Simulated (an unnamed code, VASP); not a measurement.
**Two plane-wave programs on AgBr**

```
Ag Br
1.0
     0.00000    2.88605    2.85719
     2.88605    0.00000    2.85719
     2.88605    2.88605    0.00000
Ag Br
1 1
Direct
  0.50000 0.50000 0.50000
  0.00000 0.00000 0.00000
```

Change from the starting cell: zz strain of -1 %, PAW files.

Alike in both runs: task electric field gradients; functional LDA; k mesh 7 × 7 × 7; occupations fermi-dirac, width 0.03 eV; no spin polarisation.

|  | VASP | unnamed code |
| --- | --- | --- |
| version | VASP 6.6.1 | unnamed code |
| potentials or method | VASP PAW LDA potentials, release 64 (Ag, Br) | PAW with the unnamed code's default frozen-core files, scalar-relativistic |
| plane-wave cutoff (eV) | 400 | 420 |
| valence electrons in the cell | 18 | 26 |

```csv
,VASP,unnamed code,unnamed code less VASP
pressure (GPa),-4.6,-4.5,+0.13
"traceless stress, the component that is largest in VASP (GPa)",0.12,0.11,-0.006
size of Vzz on the site where it differs most (V/Å²),5.8,4.3,-1.54
```

LDA's correlation is that of Perdew and Zunger in VASP and of Perdew and Wang (1992) in the unnamed code. VASP's potentials hold 18 valence electrons a cell and the unnamed code's 26, so a difference there can come from the potentials and not from the codes.

Run times:

|  | VASP | unnamed code |
| --- | --- | --- |
| wall time | not given | 2.5 s |
| run on | 1 core | 1 thread |
| processor | Intel Xeon 8259CL | Arm Neoverse V2 |
| launch command | `mpirun -np 1 vasp_std > vasp.out` | `dft run input.yaml --threads 1 --pin off --max-ram 3072MiB --backend cpu --events-out ev --progress --plain --runs-dir out` |

Each time is that of a single run on a shared host, so it is rough. A time includes anything else that the run computed. The unnamed code was a development build. These times show the scale of the cost.
